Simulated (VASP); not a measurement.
# MoSeO in VASP: settings compared

Aim: see how the results for MoSeO move with the level of theory and the settings. Levels: PBEsol, PBE. Tasks: single point.

All numbers are computed with VASP 6.6.1; they aren't measurements. Logs are shortened: lines on timing, memory, paths and dates and some standing lists are left out, and cuts for length are marked.

### Step 1. The cell of the first run

The cell holds a slab with vacuum, 3 atoms: a = 3.120 Å, b = 3.120 Å, c = 29.714 Å, α = 90.00°, β = 90.00°, γ = 120.00°.

### Step 2. Single point, PBEsol

The input, INCAR:

```
SYSTEM = MoSeO
PREC = Accurate ; ENCUT = 520
EDIFF = 1E-6 ; ISMEAR = -1
SIGMA = 0.02 ; LREAL = .False.
LASPH = .True. ; NELM = 120
ALGO = Normal ; ISIF = 2
LWAVE = .False. ; LCHARG = .False.
LDIPOL = .True. ; IDIPOL = 3
DIPOL = 0.5 0.5 0.303 ; GGA = PS
NBANDS = 20 ; GGA_COMPAT = .False.
NELMDL = -8
```

The input, KPOINTS:

```
regular mesh
0
Gamma
  6 6 1
  0 0 0
```

The input, POSCAR:

```
MoSeO
1.0
    3.1195298631      0.0000000000      0.0000000000
   -1.5597649316      2.7015921093      0.0000000000
    0.0000000000      0.0000000000     29.7142257640
Mo O Se
1 1 1
Direct
    0.0000000000      0.0000000000      0.3116551365
    0.3333333333      0.6666666667      0.3452924614
    0.6666666667      0.3333333333      0.2517080815
```

Potentials or basis: VASP PAW PBE potentials, release 64 (Mo_sv, O, Se).

Command:

```
> cat potpaw_PBE.64/Mo_sv/POTCAR potpaw_PBE.64/O/POTCAR potpaw_PBE.64/Se/POTCAR > POTCAR
> mpirun -np 1 vasp_std > vasp.out
```

OUTCAR:

```text
SYSTEM = MoSeO
   PREC = Accurate
   ENCUT = 520
   EDIFF = 1E-6
   ISMEAR = -1
   LREAL = .False.
   LASPH = .True.
   NELM = 120
   ISIF = 2
   GGA = PS
   NELMDL = -8

 ion  position               nearest neighbor table
   1  0.000  0.000  0.312-   2 2.06   2 2.06   2 2.06   3 2.53   3 2.53   3 2.53
   2  0.333  0.667  0.345-   1 2.06   1 2.06   1 2.06
   3  0.667  0.333  0.252-   1 2.53   1 2.53   1 2.53

  LATTYP: Found a hexagonal cell.
 ALAT       =     3.1195298631
 C/A-ratio  =     9.5252256167

  Lattice vectors:

 A1 = (   3.1195298631,   0.0000000000,   0.0000000000)
 A2 = (  -1.5597649316,   2.7015921093,   0.0000000000)
 A3 = (   0.0000000000,   0.0000000000,  29.7142257640)

Analysis of symmetry for initial positions (statically):
=====================================================================
 Subroutine PRICEL returns:
 Original cell was already a primitive cell.

 Routine SETGRP: Setting up the symmetry group for a
 hexagonal supercell.

 Subroutine GETGRP returns: Found  6 space group operations
 (whereof  6 operations were pure point group operations)
 out of a pool of 24 trial point group operations.

The static configuration has the point symmetry C_3v.

Analysis of symmetry for dynamics (positions and initial velocities):
=====================================================================
 Subroutine PRICEL returns:
 Original cell was already a primitive cell.

 Routine SETGRP: Setting up the symmetry group for a
 hexagonal supercell.

 Subroutine GETGRP returns: Found  6 space group operations
 (whereof  6 operations were pure point group operations)
 out of a pool of 24 trial point group operations.

The dynamic configuration has the point symmetry C_3v.

 Subroutine INISYM returns: Found  6 space group operations
 (whereof  6 operations are pure point group operations),
 and found     1 'primitive' translations

----------------------------------------------------------------------------------------

                                     Primitive cell

  volume of cell :     250.4225

  direct lattice vectors                    reciprocal lattice vectors
     3.119529863  0.000000000  0.000000000     0.320561124  0.185076051  0.000000000
    -1.559764932  2.701592109  0.000000000     0.000000000  0.370152103  0.000000000
     0.000000000  0.000000000 29.714225764     0.000000000  0.000000000  0.033653914

  length of vectors
     3.119529863  3.119529863 29.714225764     0.370152103  0.370152103  0.033653914

  position of ions in fractional coordinates (direct lattice)
     0.000000000  0.000000000  0.311655137
     0.333333333  0.666666667  0.345292461
     0.666666667  0.333333333  0.251708081

  ion indices of the primitive-cell ions
   primitive index   ion index
                 1           1
                 2           2
                 3           3

----------------------------------------------------------------------------------------

 KPOINTS: regular mesh

Automatic generation of k-mesh.
 Grid dimensions read from file:
 generate k-points for:    6    6    1

 Generating k-lattice:

  Cartesian coordinates                     Fractional coordinates (reciprocal lattice)
     0.053426854  0.030846009  0.000000000     0.166666667  0.000000000  0.000000000
     0.000000000  0.061692017  0.000000000     0.000000000  0.166666667  0.000000000
     0.000000000  0.000000000  0.033653914     0.000000000  0.000000000  1.000000000

  Length of vectors
     0.061692017  0.061692017  0.033653914

  Shift w.r.t. Gamma in fractional coordinates (k-lattice)
     0.000000000  0.000000000  0.000000000

 Subroutine IBZKPT returns following result:
 ===========================================

 Found      7 irreducible k-points:

 Following reciprocal coordinates:
            Coordinates               Weight
  0.000000  0.000000  0.000000      1.000000
  0.166667  0.000000  0.000000      6.000000
  0.333333 -0.000000  0.000000      6.000000
  0.500000  0.000000  0.000000      3.000000
  0.166667  0.166667  0.000000      6.000000
  0.333333  0.166667  0.000000     12.000000
  0.333333  0.333333  0.000000      2.000000
   k-points           NKPTS =      7   k-points in BZ     NKDIM =      7   number of bands    NBANDS=     20
   number of dos      NEDOS =    301   number of ions     NIONS =      3
   total plane-waves  NPLWV = 129024
   dimension x,y,z NGX =    24 NGY =   24 NGZ =  224
   dimension x,y,z NGXF=    48 NGYF=   48 NGZF=  448
   ions per type =               1   1   1
   NGX,Y,Z   is equivalent  to a cutoff of  12.79, 12.79, 12.53 a.u.
   NGXF,Y,Z  is equivalent  to a cutoff of  25.58, 25.58, 25.06 a.u.
 SYSTEM =  MoSeO
   PREC   = accura    normal or accurate (medium, high low for compatibility)
   ISTART =      0    job   : 0-new  1-cont  2-samecut
   ICHARG =      2    charge: 1-file 2-atom 10-const
   ISPIN  =      1    spin polarized calculation?
   LNONCOLLINEAR =      F non collinear calculations
   LSORBIT =      F    spin-orbit coupling
   LASPH  =      T    aspherical Exc in radial PAW
   ENCUT  =  520.0 eV  38.22 Ry    6.18 a.u.   5.80  5.80 55.25*2*pi/ulx,y,z
   NELM   =    120;   NELMIN=  2; NELMDL= -8     # of ELM steps
   EDIFF  = 0.1E-05   stopping-criterion for ELM
   LREAL  =      F    real-space projection
   EDIFFG = 0.1E-04   stopping-criterion for IOM
   NSW    =      0    number of steps for IOM
   IBRION =     -1    ionic relax: 0-MD 1-quasi-New 2-CG
   NFREE  =      0    steps in history (QN), initial steepest desc. (CG)
   ISIF   =      2    stress and relaxation
   ISYM   =      2    0-nonsym 1-usesym 2-fastsym
   POTIM  = 0.5000    time-step for ionic-motion
   TEBEG  =    0.0;   TEEND  =   0.0 temperature during run
   PSTRESS=    0.0 pullay stress
   NELECT =      26.0000    total number of electrons
   NUPDOWN=      -1.0000    fix difference up-down
   EMIN   =  10.00;   EMAX   =-10.00  energy-range for DOS
   EFERMI =   0.00;   METHOD = LEGACY
   ISMEAR =    -1;   SIGMA  =   0.02  broadening in eV -4-tet -1-fermi 0-gaus
   EFERMI_NEDOS =   21; number of points for ismear=-14 and -15
   IALGO  =     38    algorithm
   IMIX   =      4    mixing-type and parameters
     AMIX     =   0.40;   BMIX     =  1.00
     AMIX_MAG =   1.60;   BMIX_MAG =  1.00
  volume/ion in A,a.u.               =      83.47       563.31
  Fermi-wavevector in a.u.,A,eV,Ry     =   0.769440  1.454031  8.055168  0.592038
  Thomas-Fermi vector in A             =   1.870429
   LORBIT       =      0    0 simple, 1 ext, 2 COOP (PROOUT), +10 PAW based schemes
   GGA     = PS    functional components
   LHFCALC =     F    Hartree Fock is set to
   AEXX    =    0.0000 exact exchange contribution
   IVDW    =     0    specifies the selected vdW correction
   LEPSILON=     F    determine dielectric tensor
   LRPA    =     F    only Hartree local field effects (RPA)
 non-spin polarized calculation
  energy-cutoff  :      520.00
  volume of cell :      250.42
 maximum number of plane-waves:      6763
 NGX is ok and might be reduce to    24
   NGX = 11   NGY = 11   NGZ =111

 number of electron      25.9999997 magnetization

 dipolmoment           0.000000      0.000000      0.060249 electrons x Angstroem

 Free energy of the ion-electron system (eV)
  ---------------------------------------------------
  ext. energy  EPLUGINS =         0.00000000
  ---------------------------------------------------
  free energy    TOTEN  =       -23.71162859 eV

  energy without entropy =      -23.70927751  energy(sigma->0) =      -23.71045305

 E-fermi :  -2.6984     XC(G=0):  -2.4259

 val. band max:       -2.7677354001   @ k =   0.0000   0.0000   0.0000
 cond. band min:      -2.6935699638   @ k =   0.3333   0.3333   0.0000
 fundamental gap:      0.0741654363
 Fermi energy:        -2.6984065380

 k-point     1 :       0.0000    0.0000    0.0000
  band No.  band energies     occupation
      1     -64.7145      2.00000
      2     -38.8463      2.00000
      3     -38.6504      2.00000
      4     -38.6504      2.00000
      5     -22.0796      2.00000
      6     -17.8853      2.00000
      7      -9.4392      2.00000
      8      -8.7254      2.00000
      9      -8.7254      2.00000
     10      -6.7471      2.00000
     11      -3.4626      2.00000
     12      -3.4626      2.00000
     13      -2.7677      1.93944
     14      -2.7677      1.93944
     15      -2.6682      0.36179
     16       0.8468      0.00000
     17       1.1462      0.00000
     18       1.1462      0.00000
     19       1.6960      0.00000
     20       2.0029      0.00000

 k-point     2 :       0.1667    0.0000    0.0000
  band No.  band energies     occupation
      1     -64.7016      2.00000
      2     -38.8271      2.00000
      3     -38.7739      2.00000
      4     -38.6780      2.00000
      5     -21.9619      2.00000
      6     -17.5579      2.00000
      7      -9.3063      2.00000
      8      -8.7614      2.00000
      9      -8.5156      2.00000
     10      -6.3087      2.00000
     11      -5.3749      2.00000
     12      -4.2695      2.00000
     13      -3.2911      2.00000
     14      -1.9840      0.00000
     15      -1.9258      0.00000
     16       0.0085      0.00000
     17       0.9312      0.00000
     18       1.5041      0.00000
     19       2.3547      0.00000
     20       2.7051      0.00000

 k-point     3 :       0.3333   -0.0000    0.0000
  band No.  band energies     occupation
      1     -64.6757      2.00000
      2     -39.0364      2.00000
      3     -38.7649      2.00000
      4     -38.7327      2.00000
      5     -21.7930      2.00000
      6     -16.6474      2.00000
      7      -9.3988      2.00000
      8      -8.3684      2.00000
      9      -8.2511      2.00000
     10      -7.7540      2.00000
     11      -6.0639      2.00000
     12      -4.6152      2.00000
     13      -3.7783      2.00000
     14      -1.9960      0.00000
     15      -1.6469      0.00000
     16       0.4248      0.00000
     17       0.9055      0.00000
     18       3.0928      0.00000
     19       3.7030      0.00000
     20       4.1636      0.00000

 k-point     4 :       0.5000    0.0000    0.0000
  band No.  band energies     occupation
      1     -64.6628      2.00000
      2     -39.1583      2.00000
      3     -38.7598      2.00000
      4     -38.7392      2.00000
      5     -21.7401      2.00000
      6     -15.9559      2.00000
      7     -10.1390      2.00000
      8      -8.5503      2.00000
      9      -8.2153      2.00000
     10      -7.6468      2.00000
     11      -6.3725      2.00000
     12      -4.5405      2.00000
     13      -3.7993      2.00000
     14      -1.6868      0.00000
     15      -1.5429      0.00000
     16       0.8357      0.00000
     17       0.8913      0.00000
     18       2.7991      0.00000
     19       3.7130      0.00000
     20       5.8787      0.00000

 k-point     5 :       0.1667    0.1667    0.0000
  band No.  band energies     occupation
      1     -64.6822      2.00000
      2     -38.9506      2.00000
      3     -38.7796      2.00000
      4     -38.7422      2.00000
      5     -21.8224      2.00000
      6     -16.9279      2.00000
      7      -9.1416      2.00000
      8      -8.6913      2.00000
      9      -8.1427      2.00000
     10      -7.0992      2.00000
     11      -5.9348      2.00000
     12      -5.4101      2.00000
     13      -3.3255      2.00000
     14      -2.2785      0.00000
     15      -1.3850      0.00000
     16       0.1379      0.00000
     17       0.4168      0.00000
     18       2.6900      0.00000
     19       3.4837      0.00000
     20       3.7761      0.00000

 k-point     6 :       0.3333    0.1667    0.0000
  band No.  band energies     occupation
      1     -64.6628      2.00000
      2     -39.0948      2.00000
      3     -38.8273      2.00000
      4     -38.7391      2.00000
      5     -21.7220      2.00000
      6     -16.0246      2.00000
      7      -9.4626      2.00000
      8      -8.7777      2.00000
      9      -8.0956      2.00000
     10      -7.5627      2.00000
     11      -6.2378      2.00000
     12      -6.1000      2.00000
     13      -3.3252      2.00000
     14      -1.9828      0.00000
     15      -1.5655      0.00000
     16       0.0152      0.00000
     17       1.1115      0.00000
     18       3.6616      0.00000
     19       4.9615      0.00000
     20       5.7629      0.00000

 k-point     7 :       0.3333    0.3333    0.0000
  band No.  band energies     occupation
      1     -64.6563      2.00000
      2     -39.0357      2.00000
      3     -38.9641      2.00000
      4     -38.7267      2.00000
      5     -21.6806      2.00000
      6     -15.6833      2.00000
      7      -8.9894      2.00000
      8      -8.8455      2.00000
      9      -8.3829      2.00000
     10      -7.1446      2.00000
     11      -7.1358      2.00000
     12      -6.7250      2.00000
     13      -2.6936      0.87967
     14      -2.2598      0.00000
     15      -2.2243      0.00000
     16      -0.0908      0.00000
     17       1.7991      0.00000
     18       4.1077      0.00000
     19       5.3101      0.00000
     20       7.1946      0.00000

------------------------ aborting loop because EDIFF is reached ----------------------------------------

 vacuum level on the upper side and lower side of the slab       (xc-potential included)         0.628        -0.643

  FORCE on cell =-STRESS in cart. coord.  units (eV):
  Direction    XX          YY          ZZ          XY          YZ          ZX
  --------------------------------------------------------------------------------------
  -------------------------------------------------------------------------------------
  Total       -0.9707967     -0.9707967     -0.3064834      0.0000000      0.0000000      0.0000000
  in kB       -6.2110574     -6.2110574     -1.9608495      0.0000000      0.0000000      0.0000000
  external PRESSURE =      -4.7943214 kB  Pullay stress =       0.0000000 kB

 VOLUME and BASIS-vectors are now :
 -----------------------------------------------------------------------------
  energy-cutoff  :      520.00
  volume of cell :      250.42
      direct lattice vectors                 reciprocal lattice vectors
     3.119529863  0.000000000  0.000000000     0.320561124  0.185076051  0.000000000
    -1.559764932  2.701592109  0.000000000     0.000000000  0.370152103  0.000000000
     0.000000000  0.000000000 29.714225764     0.000000000  0.000000000  0.033653914

 POSITION                                       TOTAL-FORCE (eV/Angst)
 -----------------------------------------------------------------------------------
      0.00000      0.00000      9.26059         0.000000     -0.000000     -0.140015
     -0.00000      1.80106     10.26010        -0.000000      0.000000     -0.009645
      1.55976      0.90053      7.47931         0.000000      0.000000      0.149660
 -----------------------------------------------------------------------------------
    total drift:                               -0.000000     -0.000000     -0.000769

  FREE ENERGIE OF THE ION-ELECTRON SYSTEM (eV)
  ---------------------------------------------------
  free  energy   TOTEN  =       -23.7116285854 eV

  energy  without entropy=      -23.7092775097  energy(sigma->0) =      -23.71045305

 vacuum level on the upper side and lower side of the slab         2.901         1.607
```

Run time: 70 s. Hardware: 1 thread of Intel Xeon (Emerald Rapids), shared host; peak memory 0.36 GiB.

Results:

```
Free energy            : -23.7116 eV
Largest force          : 0.150 eV/Å
Band gap on the k mesh : zero (bands 13 and 14 overlap by 0.07 eV)
```

Forces on the atoms (eV/Å):
```
Mo   0.000  0.000 -0.140
O    0.000  0.000 -0.010
Se   0.000  0.000  0.150
```

Levels at points of the mesh, in eV from the Fermi level:
```
           k point  band 11  band 12  band 13  band 14  band 15  band 16
(0.00, 0.00, 0.00)    -0.76    -0.76    -0.07    -0.07     0.03     3.55
(0.50, 0.00, 0.00)    -3.67    -1.84    -1.10     1.01     1.16     3.53
```

Caveat: the k points lie up to 0.39 Å⁻¹ apart; the PAW data sets were made with another functional, which shifts forces and pressure a little.

(Part 1 of 2 ends here.)

The gap in the log of VASP goes by the Fermi energy; the results here count the filled bands.